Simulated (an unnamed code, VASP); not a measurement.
**AlTl2PdC6N6: VASP beside the unnamed code**

The input INCAR:

```
SYSTEM = AlTl2PdC6N6
ALGO = Normal
EDIFF = 1E-6
ENCUT = 520
GGA = PE
ISIF = 2
ISMEAR = 0
ISPIN = 2
LASPH = .TRUE.
LCHARG = .FALSE.
LMAXMIX = 4
LORBIT = 11
LREAL = Auto
LWAVE = .FALSE.
MAGMOM = 0 0 0 1 0 0 0 0 0 0 0 0 0 0 0 0
NBANDS = 64
NELM = 150
PREC = Accurate
SIGMA = 0.1
```

The input KPOINTS:

```
k-points
0
G
  4 4 4
  0 0 0
```

Contents of POSCAR:

```
AlTl2PdC6N6
1.0
    0.0000000000      5.0750000000      5.0750000000
    5.0750000000      0.0000000000      5.0750000000
    5.0750000000      5.0750000000      0.0000000000
Al Tl Pd C N
1 2 1 6 6
Direct
    0.0000000000      0.0000000000      0.0000000000
    0.2500000000      0.2500000000      0.2500000000
    0.7500000000      0.7500000000      0.7500000000
    0.5000000000      0.5000000000      0.5000000000
    0.8152709400      0.1847290600      0.1847290600
    0.1847290600      0.8152709400      0.1847290600
    0.1847290600      0.1847290600      0.8152709400
    0.1847290600      0.8152709400      0.8152709400
    0.8152709400      0.1847290600      0.8152709400
    0.8152709400      0.8152709400      0.1847290600
    0.7000000000      0.3000000000      0.3000000000
    0.3000000000      0.7000000000      0.3000000000
    0.3000000000      0.3000000000      0.7000000000
    0.3000000000      0.7000000000      0.7000000000
    0.7000000000      0.3000000000      0.7000000000
    0.7000000000      0.7000000000      0.3000000000
```

Input for the unnamed code:

```yaml
crystal:
  lattice:
    - [0.0, 5.075, 5.075]
    - [5.075, 0.0, 5.075]
    - [5.075, 5.075, 0.0]
  atoms:
    - { symbol: Al, position: [0.0, 0.0, 0.0] }
    - { symbol: Tl, position: [0.25, 0.25, 0.25] }
    - { symbol: Tl, position: [0.75, 0.75, 0.75] }
    - { symbol: Pd, position: [0.5, 0.5, 0.5], spin: 1.0 }
    - { symbol: C, position: [0.81527094, 0.18472906, 0.18472906] }
    - { symbol: C, position: [0.18472906, 0.81527094, 0.18472906] }
    - { symbol: C, position: [0.18472906, 0.18472906, 0.81527094] }
    - { symbol: C, position: [0.18472906, 0.81527094, 0.81527094] }
    - { symbol: C, position: [0.81527094, 0.18472906, 0.81527094] }
    - { symbol: C, position: [0.81527094, 0.81527094, 0.18472906] }
    - { symbol: "N", position: [0.7, 0.3, 0.3] }
    - { symbol: "N", position: [0.3, 0.7, 0.3] }
    - { symbol: "N", position: [0.3, 0.3, 0.7] }
    - { symbol: "N", position: [0.3, 0.7, 0.7] }
    - { symbol: "N", position: [0.7, 0.3, 0.7] }
    - { symbol: "N", position: [0.7, 0.7, 0.3] }
basis:
  ecutwfc: 420
kpoints:
  mp_grid: { grid: [4, 4, 4] }
hamiltonian:
  xc: pbe
scf:
  occupations: { method: gaussian, width: 0.1 }
  lower_state_search: "off"
output:
  forces: true
  stress: true
  eigenvalues: true
  populations: true
magnetization:
  spin_polarized: true
```

Alike in both runs: task single point; functional PBE; k mesh 4 × 4 × 4; occupations gaussian, width 0.1 eV; collinear spin.

|  | VASP | unnamed code |
| --- | --- | --- |
| version | VASP 6.6.1 | unnamed code |
| potentials or method | VASP PAW PBE potentials, release 64 (Al, Tl_d, Pd, C, N) | scalar-relativistic, plane waves, PAW |
| plane-wave cutoff (eV) | 520 | 420 |
| valence electrons in the cell | 93 | 101 |

```csv
,VASP,unnamed code,unnamed code less VASP
gap on the k mesh at the Fermi level (eV),none,none,-
pressure (GPa),15.7,14.6,-1.20
rms of the force components (eV/Å),0.875,0.965,+0.0900
net moment per atom (μB),0.00,0.14,+0.140
size of the moment on the site where the two differ most (μB),0.00,1.19,+1.189
```

The net moments are unlike, so the other rows may belong to different states. Site moments also hang on the region over which each program counts them. Atom by atom the forces differ by 0.105 eV/Å (rms over components). A gap of «none» marks a metal or a gap that the smearing closes. VASP's potentials hold 93 valence electrons a cell and the unnamed code's 101, so a difference there can come from the potentials and not from the codes.

Spin-orbit coupling is off throughout. Noted on VASP's run: the standard files for N, O and F lose accuracy on very short bonds.

How long it took:

- unnamed code: 16 s of wall time on 1 thread of an Intel Xeon 6975P-C (Granite Rapids), started by `dft run input.yaml --threads 1 --pin off --max-ram 2560MiB --backend cpu --events-out ev --progress --plain --runs-dir out`.

Each run was timed once on a shared host, so it is rough. A time includes anything else that the run computed. The unnamed code was a development build. These times show the scale of the cost.
